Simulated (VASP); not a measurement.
# Sb in VASP: single point with r2SCAN

Aim: the single point of Sb with r2SCAN.

Program: VASP 6.6.1. These are calculated values, not measurements. Logs are shortened: lines on timing, memory, paths and dates and some standing lists are left out, and cuts for length are marked.

## Step 1: The cell of the first run

The cell holds a sheet with vacuum, 2 atoms: a = 4.069 Å, b = 4.069 Å, c = 17.650 Å, α = 90.00°, β = 90.00°, γ = 120.00°.

## Step 2: Single point, r2SCAN

POSCAR reads:

```
Sb
1.0
    4.0685005365      0.0000000000      0.0000000000
   -2.0342502682      3.5234248199      0.0000000000
    0.0000000000      0.0000000000     17.6499759843
Sb
2
Direct
    0.3333333333      0.6666666667      0.4532584071
    0.6666666667      0.3333333333      0.5467415929
```

INCAR.step1 reads:

```
SYSTEM = Sb
ALGO = Normal
DIPOL = 0.5 0.5 0.500
EDIFF = 1E-5
ENCUT = 440
GGA = PE
GGA_COMPAT = .FALSE.
IDIPOL = 3
ISMEAR = 0
LASPH = .TRUE.
LCHARG = .FALSE.
LDIPOL = .TRUE.
LREAL = .FALSE.
LWAVE = .TRUE.
NBANDS = 12
NELM = 120
NELMDL = -8
PREC = Accurate
SIGMA = 0.03
```

INCAR.step2 reads:

```
SYSTEM = Sb
ALGO = Normal
DIPOL = 0.5 0.5 0.500
EDIFF = 1E-6
ENCUT = 440
GGA_COMPAT = .FALSE.
IDIPOL = 3
ISIF = 2
ISMEAR = 0
ISTART = 1
LASPH = .TRUE.
LCHARG = .FALSE.
LDIPOL = .TRUE.
LMIXTAU = .TRUE.
LREAL = .FALSE.
LWAVE = .FALSE.
METAGGA = R2SCAN
NBANDS = 12
NELM = 120
PREC = Accurate
SIGMA = 0.03
```

KPOINTS reads:

```
k-points
0
G
  12 12 1
  0 0 0
```

Potentials or basis: VASP PAW PBE potentials, release 64 (Sb).

Command:

```
$ cat potpaw_PBE.64/Sb/POTCAR > POTCAR
$ cp INCAR.step1 INCAR
$ mpirun -np 1 vasp_std > vasp.out
$ cp INCAR.step2 INCAR
$ mpirun -np 1 vasp_std > vasp.out
```

OUTCAR:

```text
SYSTEM = Sb
   EDIFF = 1E-6
   ENCUT = 440
   ISIF = 2
   ISMEAR = 0
   ISTART = 1
   LASPH = .TRUE.
   LREAL = .FALSE.
   METAGGA = R2SCAN
   NELM = 120
   PREC = Accurate

 ion  position               nearest neighbor table
   1  0.333  0.667  0.453-   2 2.87   2 2.87   2 2.87
   2  0.667  0.333  0.547-   1 2.87   1 2.87   1 2.87

  LATTYP: Found a hexagonal cell.
 ALAT       =     4.0685005365
 C/A-ratio  =     4.3382017099

  Lattice vectors:

 A1 = (   4.0685005365,   0.0000000000,   0.0000000000)
 A2 = (  -2.0342502682,   3.5234248199,   0.0000000000)
 A3 = (   0.0000000000,   0.0000000000,  17.6499759843)

Analysis of symmetry for initial positions (statically):
=====================================================================
 Subroutine PRICEL returns:
 Original cell was already a primitive cell.

 Routine SETGRP: Setting up the symmetry group for a
 hexagonal supercell.

 Subroutine GETGRP returns: Found 12 space group operations
 (whereof 12 operations were pure point group operations)
 out of a pool of 24 trial point group operations.

The static configuration has the point symmetry D_3d.

Analysis of symmetry for dynamics (positions and initial velocities):
=====================================================================
 Subroutine PRICEL returns:
 Original cell was already a primitive cell.

 Routine SETGRP: Setting up the symmetry group for a
 hexagonal supercell.

 Subroutine GETGRP returns: Found 12 space group operations
 (whereof 12 operations were pure point group operations)
 out of a pool of 24 trial point group operations.

The dynamic configuration has the point symmetry D_3d.

 Subroutine INISYM returns: Found 12 space group operations
 (whereof 12 operations are pure point group operations),
 and found     1 'primitive' translations

----------------------------------------------------------------------------------------

                                     Primitive cell

  volume of cell :     253.0134

  direct lattice vectors                    reciprocal lattice vectors
     4.068500537  0.000000000  0.000000000     0.245790800  0.141907384  0.000000000
    -2.034250268  3.523424820  0.000000000     0.000000000  0.283814769  0.000000000
     0.000000000  0.000000000 17.649975984     0.000000000  0.000000000  0.056657301

  length of vectors
     4.068500537  4.068500536 17.649975984     0.283814769  0.283814769  0.056657301

  position of ions in fractional coordinates (direct lattice)
     0.333333333  0.666666667  0.453258407
     0.666666667  0.333333333  0.546741593

  ion indices of the primitive-cell ions
   primitive index   ion index
                 1           1
                 2           2

----------------------------------------------------------------------------------------

 KPOINTS: k-points

Automatic generation of k-mesh.
 Grid dimensions read from file:
 generate k-points for:   12   12    1

 Generating k-lattice:

  Cartesian coordinates                     Fractional coordinates (reciprocal lattice)
     0.020482567  0.011825615  0.000000000     0.083333333  0.000000000  0.000000000
     0.000000000  0.023651231  0.000000000     0.000000000  0.083333333  0.000000000
     0.000000000  0.000000000  0.056657301     0.000000000  0.000000000  1.000000000

  Length of vectors
     0.023651231  0.023651231  0.056657301

  Shift w.r.t. Gamma in fractional coordinates (k-lattice)
     0.000000000  0.000000000  0.000000000

 Subroutine IBZKPT returns following result:
 ===========================================

 Found     19 irreducible k-points:

 Following reciprocal coordinates:
            Coordinates               Weight
  0.000000  0.000000  0.000000      1.000000
  0.083333  0.000000  0.000000      6.000000
  0.166667  0.000000  0.000000      6.000000
  0.250000  0.000000  0.000000      6.000000
  0.333333  0.000000  0.000000      6.000000
  0.416667  0.000000  0.000000      6.000000
[... 11 lines left out ...]
  0.333333  0.250000  0.000000     12.000000
  0.333333  0.333333  0.000000      2.000000
   k-points           NKPTS =     19   k-points in BZ     NKDIM =     19   number of bands    NBANDS=     12
   number of dos      NEDOS =    301   number of ions     NIONS =      2
   total plane-waves  NPLWV =  98784
   dimension x,y,z NGX =    28 NGY =   28 NGZ =  126
   dimension x,y,z NGXF=    56 NGYF=   56 NGZF=  252
   ions per type =               2
   NGX,Y,Z   is equivalent  to a cutoff of  11.44, 11.44, 11.87 a.u.
   NGXF,Y,Z  is equivalent  to a cutoff of  22.88, 22.88, 23.74 a.u.
 SYSTEM =  Sb
   PREC   = accura    normal or accurate (medium, high low for compatibility)
   ISTART =      1    job   : 0-new  1-cont  2-samecut
   ICHARG =      0    charge: 1-file 2-atom 10-const
   ISPIN  =      1    spin polarized calculation?
   LNONCOLLINEAR =      F non collinear calculations
   LSORBIT =      F    spin-orbit coupling
   LASPH  =      T    aspherical Exc in radial PAW
   ENCUT  =  440.0 eV  32.34 Ry    5.69 a.u.   6.96  6.96 30.19*2*pi/ulx,y,z
   NELM   =    120;   NELMIN=  2; NELMDL=  0     # of ELM steps
   EDIFF  = 0.1E-05   stopping-criterion for ELM
   LREAL  =      F    real-space projection
   EDIFFG = 0.1E-04   stopping-criterion for IOM
   NSW    =      0    number of steps for IOM
   IBRION =     -1    ionic relax: 0-MD 1-quasi-New 2-CG
   NFREE  =      0    steps in history (QN), initial steepest desc. (CG)
   ISIF   =      2    stress and relaxation
   ISYM   =      2    0-nonsym 1-usesym 2-fastsym
   POTIM  = 0.5000    time-step for ionic-motion
   TEBEG  =    0.0;   TEEND  =   0.0 temperature during run
   PSTRESS=    0.0 pullay stress
   NELECT =      10.0000    total number of electrons
   NUPDOWN=      -1.0000    fix difference up-down
   EMIN   =  10.00;   EMAX   =-10.00  energy-range for DOS
   EFERMI =   0.00;   METHOD = LEGACY
   ISMEAR =     0;   SIGMA  =   0.03  broadening in eV -4-tet -1-fermi 0-gaus
   EFERMI_NEDOS =   21; number of points for ismear=-14 and -15
   IALGO  =     38    algorithm
   IMIX   =      4    mixing-type and parameters
     AMIX     =   0.40;   BMIX     =  1.00
     AMIX_MAG =   1.60;   BMIX_MAG =  1.00
  volume/ion in A,a.u.               =     126.51       853.71
  Fermi-wavevector in a.u.,A,eV,Ry     =   0.557648  1.053802  4.231025  0.310972
  Thomas-Fermi vector in A             =   1.592334
   LORBIT       =      0    0 simple, 1 ext, 2 COOP (PROOUT), +10 PAW based schemes
   METAGGA = R2SCAN    functional components
   LHFCALC =     F    Hartree Fock is set to
   AEXX    =    0.0000 exact exchange contribution
   IVDW    =     0    specifies the selected vdW correction
   LEPSILON=     F    determine dielectric tensor
   LRPA    =     F    only Hartree local field effects (RPA)
 non-spin polarized calculation
 Gauss-broadening in eV      SIGMA  =   0.03
  energy-cutoff  :      440.00
  volume of cell :      253.01
 maximum number of plane-waves:      5338
 NGX is ok and might be reduce to    28

 number of electron       9.9999999 magnetization

 dipolmoment           0.000000      0.000000     -0.000000 electrons x Angstroem

 Free energy of the ion-electron system (eV)
  ---------------------------------------------------
  ext. energy  EPLUGINS =         0.00000000
  ---------------------------------------------------
  free energy    TOTEN  =       -51.22530269 eV

  energy without entropy =      -51.22530269  energy(sigma->0) =      -51.22530269

 E-fermi :  -2.0921     XC(G=0):  -2.9984

 val. band max:       -2.2361625047   @ k =   0.0000   0.0000   0.0000
 cond. band min:      -0.7960094533   @ k =   0.3333   0.0000   0.0000
 fundamental gap:      1.4401530513
 Fermi energy:        -2.0921040274

 k-point     1 :       0.0000    0.0000    0.0000
  band No.  band energies     occupation
      1     -14.1914      2.00000
      2      -8.8105      2.00000
      3      -2.9989      2.00000
      4      -2.2362      2.00000
      5      -2.2362      2.00000
      6      -0.1891      0.00000
      7       0.7512      0.00000
      8       0.7512      0.00000
      9       2.6353      0.00000
     10       2.7035      0.00000
     11       3.8680      0.00000
     12       4.4466      0.00000

 k-point     2 :       0.0833    0.0000    0.0000
  band No.  band energies     occupation
      1     -14.1106      2.00000
      2      -8.7984      2.00000
      3      -2.9843      2.00000
      4      -2.9617      2.00000
      5      -2.4234      2.00000
      6       0.2165      0.00000
      7       0.7602      0.00000
      8       0.9300      0.00000
      9       2.7403      0.00000
     10       2.7878      0.00000
     11       3.9314      0.00000
     12       4.5344      0.00000

 k-point     3 :       0.1667    0.0000    0.0000
  band No.  band energies     occupation
      1     -13.8708      2.00000
      2      -8.7995      2.00000
      3      -4.1538      2.00000
      4      -2.8895      2.00000
      5      -2.8377      2.00000
      6      -0.2231      0.00000
      7       1.2729      0.00000
      8       1.4973      0.00000
      9       2.9668      0.00000
     10       3.0660      0.00000
     11       4.0429      0.00000
     12       4.7282      0.00000
[... 211 lines left out ...]
 k-point    18 :       0.3333    0.2500    0.0000
  band No.  band energies     occupation
      1     -11.6469      2.00000
      2     -10.5821      2.00000
      3      -5.8566      2.00000
      4      -4.5955      2.00000
      5      -3.8457      2.00000
      6      -0.4483      0.00000
      7       1.2195      0.00000
      8       1.7613      0.00000
      9       4.5483      0.00000
     10       5.1461      0.00000
     11       5.5687      0.00000
     12       5.8541      0.00000

 k-point    19 :       0.3333    0.3333    0.0000
  band No.  band energies     occupation
      1     -11.1013      2.00000
      2     -11.1013      2.00000
      3      -6.0443      2.00000
      4      -4.2111      2.00000
      5      -4.2111      2.00000
      6      -0.6602      0.00000
      7       1.6243      0.00000
      8       1.6243      0.00000
      9       4.9128      0.00000
     10       5.7167      0.00000
     11       5.7167      0.00000
     12       6.1165      0.00000

------------------------ aborting loop because EDIFF is reached ----------------------------------------

 vacuum level on the upper side and lower side of the slab       (xc-potential included)         0.078         0.078

  FORCE on cell =-STRESS in cart. coord.  units (eV):
  Direction    XX          YY          ZZ          XY          YZ          ZX
  --------------------------------------------------------------------------------------
  -------------------------------------------------------------------------------------
  Total        0.1601877      0.1601877     -0.2481590      0.0000000      0.0000000      0.0000000
  in kB        1.0143694      1.0143694     -1.5714375      0.0000000      0.0000000      0.0000000
  external PRESSURE =       0.1524337 kB  Pullay stress =       0.0000000 kB

 VOLUME and BASIS-vectors are now :
 -----------------------------------------------------------------------------
  energy-cutoff  :      440.00
  volume of cell :      253.01
      direct lattice vectors                 reciprocal lattice vectors
     4.068500537  0.000000000  0.000000000     0.245790800  0.141907384  0.000000000
    -2.034250268  3.523424820  0.000000000     0.000000000  0.283814769  0.000000000
     0.000000000  0.000000000 17.649975984     0.000000000  0.000000000  0.056657301

 POSITION                                       TOTAL-FORCE (eV/Angst)
 -----------------------------------------------------------------------------------
     -0.00000      2.34895      8.00000        -0.000000      0.000000      0.146771
      2.03425      1.17447      9.64998         0.000000      0.000000     -0.146771
 -----------------------------------------------------------------------------------
    total drift:                               -0.000000     -0.000000      0.000000

  FREE ENERGIE OF THE ION-ELECTRON SYSTEM (eV)
  ---------------------------------------------------
  free  energy   TOTEN  =       -51.2253026879 eV

  energy  without entropy=      -51.2253026879  energy(sigma->0) =      -51.22530269

 vacuum level on the upper side and lower side of the slab         2.795         2.795
```

Wall time 4.9 min (1 thread of Intel Xeon 8481C, shared host); peak memory 0.34 GiB.

What came out:

| Item | Value |
| --- | --- |
| Free energy | -51.2253 eV |
| Largest force | 0.147 eV/Å |
| Band gap on the k mesh | 1.44 eV (least direct gap 2.05 eV) |

Forces on the atoms (eV/Å):
```
Sb   0.000  0.000  0.147
Sb   0.000  0.000 -0.147
```

Caveat: the PAW data sets were made with another functional, which shifts forces and pressure a little; spin-orbit coupling is left out, which moves the levels of the heavy elements.
